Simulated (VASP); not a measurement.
A run of VASP 6.6.1 is set up as follows.

INCAR

```
PREC = Accurate
ENCUT = 660
EDIFF = 1E-8
ISMEAR = 0
SIGMA = 0.01
LREAL = False
LASPH = True
NELM = 120
ALGO = Normal
ISIF = 2
LWAVE = False
LCHARG = False
METAGGA = R2SCAN
LMIXTAU = True
IBRION = 6
NFREE = 2
POTIM = 0.015
NSW = 1
GGA_COMPAT = False
```

KPOINTS

```
regular mesh
0
Gamma
  10 10 10
```

Contents of POSCAR:

```
C
1.0
    0.0000000000      1.7800531910      1.7800531910
    1.7800531910      0.0000000000      1.7800531910
    1.7800531910      1.7800531910      0.0000000000
C
2
Direct
    0.0000000000      0.0000000000      0.0000000000
    0.2500000000      0.2500000000      0.2500000000
```

Potentials or basis: VASP PAW PBE potentials, release 64 (C).

Launch:

```bash
$ cat potpaw_PBE.64/C/POTCAR > POTCAR
$ mpirun -np 1 vasp_std > vasp.out
```

Problem. Predict the highest phonon frequency at Γ.

Solution. 1326 cm⁻¹.

Phonon frequencies in cm⁻¹ (negative: imaginary):
```
              q point           frequencies
(0.000, 0.000, 0.000)  0 0 0 1326 1326 1326
```

The r2SCAN phonon run behind this took 3.6 min of wall time on one MPI rank of AMD EPYC (Zen 3). The host was shared with other jobs, which can slow a run.
